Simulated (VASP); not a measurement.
A run of VASP 6.6.1 is set up as follows.

File INCAR:

```
PREC = Accurate
ENCUT = 500
EDIFF = 1E-6
ISMEAR = 0
SIGMA = 0.05
LREAL = F
LASPH = T
NELM = 120
ALGO = Normal
ISIF = 2
LWAVE = F
LCHARG = T
GGA = PE
LELF = T
LVHAR = T
NBANDS = 15
GGA_COMPAT = F
```

File KPOINTS:

```
Automatic mesh
0
Gamma
  4 4 4
```

Contents of POSCAR:

```
RaTe
1.0
    0.0000000000      3.6836536915      3.6836536915
    3.6836536915      0.0000000000      3.6836536915
    3.6836536915      3.6836536915      0.0000000000
Ra Te
1 1
Direct
    0.5000000000      0.5000000000      0.5000000000
    0.0000000000      0.0000000000      0.0000000000
```

Potentials or basis: VASP PAW PBE potentials, release 64 (Ra_sv, Te).

Command:

```console
$ cat potpaw_PBE.64/Ra_sv/POTCAR potpaw_PBE.64/Te/POTCAR > POTCAR
$ mpirun -np 1 vasp_std > vasp.out
```

(1) Estimate the band gap on the k mesh.

(2) Predict the pressure.

## Answers

(1) 1.96 eV (least direct gap 2.18 eV).

(2) -1.0 GPa.

Caveat: spin-orbit coupling is left out, which moves the levels of the heavy elements.

Cost: the PBE single point behind this (2 atoms in its input) took 35 s on one MPI rank of Intel Xeon Platinum 8259CL (Skylake/Cascade Lake). The host was shared with other jobs.
